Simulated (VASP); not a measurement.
# SmH3 (Pm-3m) in VASP: a series of runs

SmH3 is run at these levels: PBE; tasks: relaxation of cell and atoms, single point.

All numbers are computed with VASP 6.6.1; they aren't measurements. Logs are shortened: lines on timing, memory, paths and dates and some standing lists are left out, and cuts for length are marked.

## 1. The cell of the first run

It takes space group Pm-3m (No. 221, cubic). Conventional cell: a = 3.410 Å, b = 3.410 Å, c = 3.410 Å, α = 90.00°, β = 90.00°, γ = 90.00°. Sm (site symmetry m-3m) has 12 H at 2.41 Å within 3.2 Å. Within 3.2 Å of H (site symmetry 4/mmm) lie 4 Sm at 2.41 Å and 8 H at 2.41 Å.

The cell was built from a structure type or drawn by symmetry, and may not be a known phase.

## 2. Relaxation of cell and atoms, PBE

File INCAR:

```
SYSTEM = SmH3
PREC = Accurate
ENCUT = 500
EDIFF = 1E-7
ISMEAR = 0
SIGMA = 0.1
LREAL = .False.
LASPH = .True.
NELM = 200
ALGO = Normal
ISIF = 3
LWAVE = .False.
LCHARG = .False.
GGA = PE
IBRION = 2
NSW = 90
EDIFFG = -0.04
GGA_COMPAT = .False.
NELMIN = 4
LMAXMIX = 6
```

File KPOINTS:

```
Automatic mesh
0
Gamma
  6 6 6
  0 0 0
```

File POSCAR:

```
SmH3
1.0
    3.4101725573      0.0000000000      0.0000000000
    0.0000000000      3.4101725573      0.0000000000
    0.0000000000      0.0000000000      3.4101725573
Sm H
1 3
Direct
    0.0000000000      0.0000000000      0.0000000000
    0.0000000000      0.5000000000      0.5000000000
    0.5000000000      0.0000000000      0.5000000000
    0.5000000000      0.5000000000      0.0000000000
```

Potentials or basis: VASP PAW PBE potentials, release 64 (Sm_3, H), 4f in core.

Launch:

```sh
$ cat potpaw_PBE.64/Sm_3/POTCAR potpaw_PBE.64/H/POTCAR > POTCAR
$ mpirun -np 1 vasp_std > vasp.out
```

OUTCAR:

```text
SYSTEM = SmH3
   PREC = Accurate
   ENCUT = 500
   EDIFF = 1E-7
   ISMEAR = 0
   LREAL = .False.
   LASPH = .True.
   NELM = 200
   ISIF = 3
   GGA = PE
   IBRION = 2
   NSW = 90
   EDIFFG = -0.04
   NELMIN = 4

 ion  position               nearest neighbor table
   1  0.000  0.000  0.000-
   2  0.000  0.500  0.500-
   3  0.500  0.000  0.500-
   4  0.500  0.500  0.000-

  LATTYP: Found a simple cubic cell.
 ALAT       =     3.4101725573

  Lattice vectors:

 A1 = (   3.4101725573,   0.0000000000,   0.0000000000)
 A2 = (   0.0000000000,   3.4101725573,   0.0000000000)
 A3 = (   0.0000000000,   0.0000000000,   3.4101725573)

Analysis of symmetry for initial positions (statically):
=====================================================================
 Subroutine PRICEL returns:
 Original cell was already a primitive cell.

 Routine SETGRP: Setting up the symmetry group for a
 simple cubic supercell.

 Subroutine GETGRP returns: Found 48 space group operations
 (whereof 48 operations were pure point group operations)
 out of a pool of 48 trial point group operations.

The static configuration has the point symmetry O_h .

Analysis of symmetry for dynamics (positions and initial velocities):
=====================================================================
 Subroutine PRICEL returns:
 Original cell was already a primitive cell.

 Routine SETGRP: Setting up the symmetry group for a
 simple cubic supercell.

 Subroutine GETGRP returns: Found 48 space group operations
 (whereof 48 operations were pure point group operations)
 out of a pool of 48 trial point group operations.

The dynamic configuration has the point symmetry O_h .

 Subroutine INISYM returns: Found 48 space group operations
 (whereof 48 operations are pure point group operations),
 and found     1 'primitive' translations

----------------------------------------------------------------------------------------

                                     Primitive cell

  volume of cell :      39.6578

  direct lattice vectors                    reciprocal lattice vectors
     3.410172557  0.000000000  0.000000000     0.293240293  0.000000000  0.000000000
     0.000000000  3.410172557  0.000000000     0.000000000  0.293240293  0.000000000
     0.000000000  0.000000000  3.410172557     0.000000000  0.000000000  0.293240293

  length of vectors
     3.410172557  3.410172557  3.410172557     0.293240293  0.293240293  0.293240293

  position of ions in fractional coordinates (direct lattice)
     0.000000000  0.000000000  0.000000000
     0.000000000  0.500000000  0.500000000
     0.500000000  0.000000000  0.500000000
     0.500000000  0.500000000  0.000000000

  ion indices of the primitive-cell ions
   primitive index   ion index
                 1           1
                 2           2
                 3           3
                 4           4

----------------------------------------------------------------------------------------

 KPOINTS: Automatic mesh

Automatic generation of k-mesh.
 Grid dimensions read from file:
 generate k-points for:    6    6    6

 Generating k-lattice:

  Cartesian coordinates                     Fractional coordinates (reciprocal lattice)
     0.048873382  0.000000000  0.000000000     0.166666667  0.000000000  0.000000000
     0.000000000  0.048873382  0.000000000     0.000000000  0.166666667  0.000000000
     0.000000000  0.000000000  0.048873382     0.000000000  0.000000000  0.166666667

  Length of vectors
     0.048873382  0.048873382  0.048873382

  Shift w.r.t. Gamma in fractional coordinates (k-lattice)
     0.000000000  0.000000000  0.000000000

 Subroutine IBZKPT returns following result:
 ===========================================

 Found     20 irreducible k-points:

 Following reciprocal coordinates:
            Coordinates               Weight
  0.000000  0.000000  0.000000      1.000000
  0.166667  0.000000  0.000000      6.000000
  0.333333  0.000000  0.000000      6.000000
  0.500000  0.000000  0.000000      3.000000
  0.166667  0.166667  0.000000     12.000000
  0.333333  0.166667  0.000000     24.000000
[... 12 lines left out ...]
  0.500000  0.500000  0.333333      6.000000
  0.500000  0.500000  0.500000      1.000000
   k-points           NKPTS =     20   k-points in BZ     NKDIM =     20   number of bands    NBANDS=     11
   number of dos      NEDOS =    301   number of ions     NIONS =      4
   total plane-waves  NPLWV =  21952
   dimension x,y,z NGX =    28 NGY =   28 NGZ =   28
   dimension x,y,z NGXF=    56 NGYF=   56 NGZF=   56
   ions per type =               1   3
   NGX,Y,Z   is equivalent  to a cutoff of  13.65, 13.65, 13.65 a.u.
   NGXF,Y,Z  is equivalent  to a cutoff of  27.30, 27.30, 27.30 a.u.
 SYSTEM =  SmH3
   PREC   = accura    normal or accurate (medium, high low for compatibility)
   ISTART =      0    job   : 0-new  1-cont  2-samecut
   ICHARG =      2    charge: 1-file 2-atom 10-const
   ISPIN  =      1    spin polarized calculation?
   LNONCOLLINEAR =      F non collinear calculations
   LSORBIT =      F    spin-orbit coupling
   LASPH  =      T    aspherical Exc in radial PAW
   ENCUT  =  500.0 eV  36.75 Ry    6.06 a.u.   6.22  6.22  6.22*2*pi/ulx,y,z
   NELM   =    200;   NELMIN=  4; NELMDL= -5     # of ELM steps
   EDIFF  = 0.1E-06   stopping-criterion for ELM
   LREAL  =      F    real-space projection
   EDIFFG = -.4E-01   stopping-criterion for IOM
   NSW    =     90    number of steps for IOM
   IBRION =      2    ionic relax: 0-MD 1-quasi-New 2-CG
   NFREE  =      1    steps in history (QN), initial steepest desc. (CG)
   ISIF   =      3    stress and relaxation
   ISYM   =      2    0-nonsym 1-usesym 2-fastsym
   POTIM  = 0.5000    time-step for ionic-motion
   TEBEG  =    0.0;   TEEND  =   0.0 temperature during run
   PSTRESS=    0.0 pullay stress
   NELECT =      14.0000    total number of electrons
   NUPDOWN=      -1.0000    fix difference up-down
   EMIN   =  10.00;   EMAX   =-10.00  energy-range for DOS
   EFERMI =   0.00;   METHOD = LEGACY
   ISMEAR =     0;   SIGMA  =   0.10  broadening in eV -4-tet -1-fermi 0-gaus
   EFERMI_NEDOS =   21; number of points for ismear=-14 and -15
   IALGO  =     38    algorithm
   IMIX   =      4    mixing-type and parameters
     AMIX     =   0.40;   BMIX     =  1.00
     AMIX_MAG =   1.60;   BMIX_MAG =  1.00
  volume/ion in A,a.u.               =       9.91        66.91
  Fermi-wavevector in a.u.,A,eV,Ry     =   1.157021  2.186452 18.214079  1.338697
  Thomas-Fermi vector in A             =   2.293636
   LORBIT       =      0    0 simple, 1 ext, 2 COOP (PROOUT), +10 PAW based schemes
   GGA     = PE    functional components
   LHFCALC =     F    Hartree Fock is set to
   AEXX    =    0.0000 exact exchange contribution
   IVDW    =     0    specifies the selected vdW correction
   LEPSILON=     F    determine dielectric tensor
   LRPA    =     F    only Hartree local field effects (RPA)
 conjugate gradient relaxation of ions
 non-spin polarized calculation
 Gauss-broadening in eV      SIGMA  =   0.10
  energy-cutoff  :      500.00
  volume of cell :       39.66
 maximum number of plane-waves:      1024
 NGX is ok and might be reduce to    28
   NGX = 13   NGY = 13   NGZ = 13

 number of electron      14.0000000 magnetization

 Free energy of the ion-electron system (eV)
  ---------------------------------------------------
  ext. energy  EPLUGINS =         0.00000000
  ---------------------------------------------------
  free energy    TOTEN  =       -16.29128989 eV

  energy without entropy =      -16.28992519  energy(sigma->0) =      -16.29060754

 E-fermi :   2.5499     XC(G=0): -10.2224

 val. band max:        2.5076938629   @ k =   0.5000   0.5000   0.0000
 cond. band min:       2.5951751059   @ k =   0.5000   0.0000   0.0000
 fundamental gap:      0.0874812430
 Fermi energy:         2.5499195333

 k-point     1 :       0.0000    0.0000    0.0000
  band No.  band energies     occupation
      1     -38.4572      2.00000
      2     -17.4832      2.00000
      3     -17.4832      2.00000
      4     -17.4832      2.00000
      5      -5.1825      2.00000
      6      -0.2994      2.00000
      7      -0.2994      2.00000
      8       8.0857      0.00000
      9       8.0857      0.00000
     10       8.0857      0.00000
     11       8.4367      0.00000

 k-point     2 :       0.1667    0.0000    0.0000
  band No.  band energies     occupation
      1     -38.4400      2.00000
      2     -17.7363      2.00000
      3     -17.4626      2.00000
      4     -17.4626      2.00000
      5      -4.6883      2.00000
      6      -0.1967      2.00000
      7       0.0353      2.00000
      8       6.8864      0.00000
      9       6.8864      0.00000
     10       7.1410      0.00000
     11       8.0715      0.00000

 k-point     3 :       0.3333    0.0000    0.0000
  band No.  band energies     occupation
      1     -38.4055      2.00000
      2     -18.2029      2.00000
      3     -17.4211      2.00000
      4     -17.4211      2.00000
      5      -3.4894      2.00000
      6      -0.5825      2.00000
      7       1.0295      2.00000
      8       4.7975      0.00000
      9       5.4975      0.00000
     10       5.4975      0.00000
     11       8.3243      0.00000
[... 211 lines left out ...]
 k-point    19 :       0.5000    0.5000    0.3333
  band No.  band energies     occupation
      1     -38.2750      2.00000
      2     -18.1333      2.00000
      3     -18.1333      2.00000
      4     -17.9111      2.00000
      5      -2.0453      2.00000
      6      -1.3822      2.00000
      7      -1.3822      2.00000
      8       6.3904      0.00000
      9       7.7342      0.00000
     10       8.6790      0.00000
     11       8.6790      0.00000

 k-point    20 :       0.5000    0.5000    0.5000
  band No.  band energies     occupation
      1     -38.2591      2.00000
      2     -18.0935      2.00000
      3     -18.0935      2.00000
      4     -18.0935      2.00000
      5      -1.8338      2.00000
      6      -1.8338      2.00000
      7      -1.8338      2.00000
      8       6.8606      0.00000
      9       9.9741      0.00000
     10       9.9741      0.00000
     11       9.9741      0.00000

------------------------ aborting loop because EDIFF is reached ----------------------------------------

  FORCE on cell =-STRESS in cart. coord.  units (eV):
  Direction    XX          YY          ZZ          XY          YZ          ZX
  --------------------------------------------------------------------------------------
  -------------------------------------------------------------------------------------
  Total       -0.0982723     -0.0982723     -0.0982723     -0.0000000     -0.0000000      0.0000000
  in kB       -3.9702030     -3.9702030     -3.9702030     -0.0000000     -0.0000000      0.0000000
  external PRESSURE =      -3.9702030 kB  Pullay stress =       0.0000000 kB

 VOLUME and BASIS-vectors are now :
 -----------------------------------------------------------------------------
  energy-cutoff  :      500.00
  volume of cell :       39.66
      direct lattice vectors                 reciprocal lattice vectors
     3.410172557  0.000000000  0.000000000     0.293240293  0.000000000  0.000000000
     0.000000000  3.410172557  0.000000000     0.000000000  0.293240293  0.000000000
     0.000000000  0.000000000  3.410172557     0.000000000  0.000000000  0.293240293

 POSITION                                       TOTAL-FORCE (eV/Angst)
 -----------------------------------------------------------------------------------
      0.00000      0.00000      0.00000         0.000000      0.000000      0.000000
      0.00000      1.70509      1.70509         0.000000      0.000000      0.000000
      1.70509      0.00000      1.70509         0.000000      0.000000      0.000000
      1.70509      1.70509      0.00000         0.000000      0.000000      0.000000
 -----------------------------------------------------------------------------------
    total drift:                                0.000000      0.000000     -0.000000

  FREE ENERGIE OF THE ION-ELECTRON SYSTEM (eV)
  ---------------------------------------------------
  free  energy   TOTEN  =       -16.2912898932 eV

  energy  without entropy=      -16.2899251867  energy(sigma->0) =      -16.29060754

 reached required accuracy - stopping structural energy minimisation
```

It took 6.9 s on 1 thread of AMD EPYC 9R45 (Zen 5), shared host; peak memory 0.13 GiB.

What came out:

* Free energy: -16.2913 eV
* Pressure after relaxing: -0.4 GPa
* Band gap on the k mesh: zero (bands 7 and 8 overlap by 0.09 eV)

Final structure:
```xyz
4
Lattice="3.4102 0.0000 0.0000 0.0000 3.4102 0.0000 0.0000 0.0000 3.4102" Properties=species:S:1:pos:R:3 pbc="T T T"
Sm    0.0000    0.0000    0.0000
H     0.0000    1.7051    1.7051
H     1.7051    0.0000    1.7051
H     1.7051    1.7051    0.0000
```

Levels at points of the mesh, in eV from the Fermi level:
```csv
k point,band 3,band 4,band 5,band 6,band 7,band 8,band 9,band 10,band 11
"(0.00, 0.00, 0.00)",-20.03,-20.03,-7.73,-2.85,-2.85,5.54,5.54,5.54,5.89
"(0.50, 0.00, 0.00)",-19.95,-19.95,-4.85,-4.11,0.05,0.16,2.43,2.43,5.86
"(0.50, 0.50, 0.00)",-20.80,-19.87,-5.13,-2.02,-2.02,-0.04,3.09,3.09,7.28
"(0.50, 0.50, 0.50)",-20.64,-20.64,-4.38,-4.38,-4.38,4.31,7.42,7.42,7.42
```

Caveat: the relaxation stopped at its first step, so nothing moved; spin-orbit coupling is left out, which moves the levels of the heavy elements; the 4f electrons are frozen in the core, so they carry no moment and show no levels.

## 3. Single point, PBE

This run uses another cell than the first one, of 9.84 Å³/atom.

File INCAR:

```
PREC = Accurate ; ENCUT = 500
EDIFF = 1E-6 ; ISMEAR = 0
SIGMA = 0.1 ; LREAL = F
LASPH = T ; NELM = 200
ALGO = Normal ; ISIF = 2
LWAVE = F ; LCHARG = F
GGA = PE ; NBANDS = 15
GGA_COMPAT = F ; LMAXMIX = 6
```

File KPOINTS:

```
Automatic mesh
0
Gamma
  14 14 14
```

File POSCAR:

```
SmH3
1.0
    3.4016056253      0.0000000000      0.0000000000
    0.0000000000      3.4016056253      0.0000000000
    0.0000000000      0.0000000000      3.4016056253
Sm H
1 3
Direct
    0.0000000000      0.0000000000      0.0000000000
    0.0000000000      0.5000000000      0.5000000000
    0.5000000000      0.0000000000      0.5000000000
    0.5000000000      0.5000000000      0.0000000000
```

Potentials or basis: VASP PAW PBE potentials, release 64 (Sm_3, H), 4f in core.

Launch:

```sh
$ cat potpaw_PBE.64/Sm_3/POTCAR potpaw_PBE.64/H/POTCAR > POTCAR
$ mpirun -np 1 vasp_std > vasp.out
```

Run time: 33 s. Hardware: 1 thread of AMD EPYC 9R45 (Zen 5), shared host; peak memory 0.17 GiB.

The run converged. Its results:

```yaml
Free_energy: -16.2966 eV
Pressure: 0.1 GPa
Band_gap_on_the_k_mesh: zero (bands 7 and 8 overlap by 0.08 eV)
```

Levels at points of the mesh, in eV from the Fermi level:
```
           k point  band 4  band 5  band 6  band 7  band 8  band 9  band 10  band 11
(0.00, 0.00, 0.00)  -20.01   -7.74   -2.85   -2.85    5.59    5.59     5.59     5.95
(0.50, 0.00, 0.00)  -19.92   -4.85   -4.09    0.05    0.19    2.45     2.45     5.91
(0.50, 0.50, 0.00)  -19.84   -5.14   -1.98   -1.98   -0.03    3.12     3.12     7.35
(0.50, 0.50, 0.50)  -20.63   -4.39   -4.39   -4.39    4.33    7.51     7.51     7.51
```

Caveat: spin-orbit coupling is left out, which moves the levels of the heavy elements; the 4f electrons are frozen in the core, so they carry no moment and show no levels. Spin polarisation is off, so any magnetic state and its effect on volume and gap are missing.

## 4. Relaxation of cell and atoms, PBE

This run uses another cell than the first one, of 9.85 Å³/atom.

File INCAR:

```
SYSTEM = SmH3
PREC     = Accurate       ! precision mode
ENCUT    = 500            ! plane-wave cutoff, eV
EDIFF    = 1E-7           ! SCF threshold, eV
ISMEAR   = 0              ! smearing method
SIGMA    = 0.1            ! smearing width, eV
LREAL    = .False.        ! projectors in reciprocal space
LASPH    = .True.         ! aspherical terms in the spheres
NELM     = 200            ! most SCF steps
ALGO     = Normal         ! electronic algorithm
ISIF     = 3              ! what is computed and relaxed
LWAVE    = .False.        ! write WAVECAR
LCHARG   = .False.        ! write CHGCAR
GGA      = PE             ! functional
IBRION   = 2              ! ionic algorithm
NSW      = 100            ! ionic steps
EDIFFG   = -0.01          ! ionic threshold
GGA_COMPAT= .False.      
NELMIN   = 4            
LMAXMIX  = 6              ! l up to which the mixer works
```

File KPOINTS:

```
regular mesh
0
Gamma
  14 14 14
  0 0 0
```

File POSCAR:

```
SmH3
1.0
    3.4024950723      0.0000000000      0.0000000000
    0.0000000000      3.4024950723      0.0000000000
    0.0000000000      0.0000000000      3.4024950723
Sm H
1 3
Direct
    0.0000000000      0.0000000000      0.0000000000
    0.0000000000      0.5000000000      0.5000000000
    0.5000000000      0.0000000000      0.5000000000
    0.5000000000      0.5000000000      0.0000000000
```

Launch:

```sh
$ cat potpaw_PBE.64/Sm_3/POTCAR potpaw_PBE.64/H/POTCAR > POTCAR
$ mpirun -np 1 vasp_std > vasp.out
```

It took 25 s on 1 thread of AMD EPYC 9R45 (Zen 5), shared host; peak memory 0.17 GiB.

The run converged. Its results:

| Item | Value |
| --- | --- |
| Free energy | -16.2967 eV |
| Pressure after relaxing | 0.1 GPa |
| Band gap on the k mesh | zero (bands 7 and 8 overlap by 0.08 eV) |

Final structure:
```
CELL_PARAMETERS angstrom
3.40250 0.00000 0.00000
0.00000 3.40250 0.00000
0.00000 0.00000 3.40250
ATOMIC_POSITIONS crystal
Sm 0.00000 0.00000 0.00000
H 0.00000 0.50000 0.50000
H 0.50000 0.00000 0.50000
H 0.50000 0.50000 0.00000
```

Levels at points of the mesh, in eV from the Fermi level:
```csv
k point,band 3,band 4,band 5,band 6,band 7,band 8,band 9,band 10,band 11
"(0.00, 0.00, 0.00)",-20.01,-20.01,-7.74,-2.85,-2.85,5.58,5.58,5.58,5.94
"(0.50, 0.00, 0.00)",-19.92,-19.92,-4.85,-4.09,0.05,0.18,2.45,2.45,5.90
"(0.50, 0.50, 0.00)",-20.79,-19.84,-5.14,-1.99,-1.99,-0.03,3.12,3.12,7.34
"(0.50, 0.50, 0.50)",-20.63,-20.63,-4.39,-4.39,-4.39,4.33,7.50,7.50,7.50
```

Caveat: the relaxation stopped at its first step, so nothing moved; spin-orbit coupling is left out, which moves the levels of the heavy elements; the 4f electrons are frozen in the core, so they carry no moment and show no levels.

## 5. The runs side by side

```csv
task,cell,k mesh,gap on the mesh (eV),pressure (GPa)
relaxation of cell and atoms,"relaxed from a = 3.410 Å, 4 atoms",6 × 6 × 6,none,-0.4
single point,"a = 3.402 Å, 4 atoms",14 × 14 × 14,none,0.1
relaxation of cell and atoms,"relaxed from a = 3.402 Å, 4 atoms",14 × 14 × 14,none,0.1
```

Alike in all rows: level PBE; potentials or basis VASP PAW PBE potentials, release 64 (Sm_3, H), 4f in core; no spin polarisation; cutoff (eV) 500; smearing gaussian 0.1 eV.

Caveats: spin-orbit coupling is left out, which moves the levels of the heavy elements; the 4f electrons are frozen in the core, so they carry no moment and show no levels; the relaxation stopped at its first step, so nothing moved (at least some runs).

Total energies depend on the potentials used, so only differences within one code and one set of settings carry meaning.
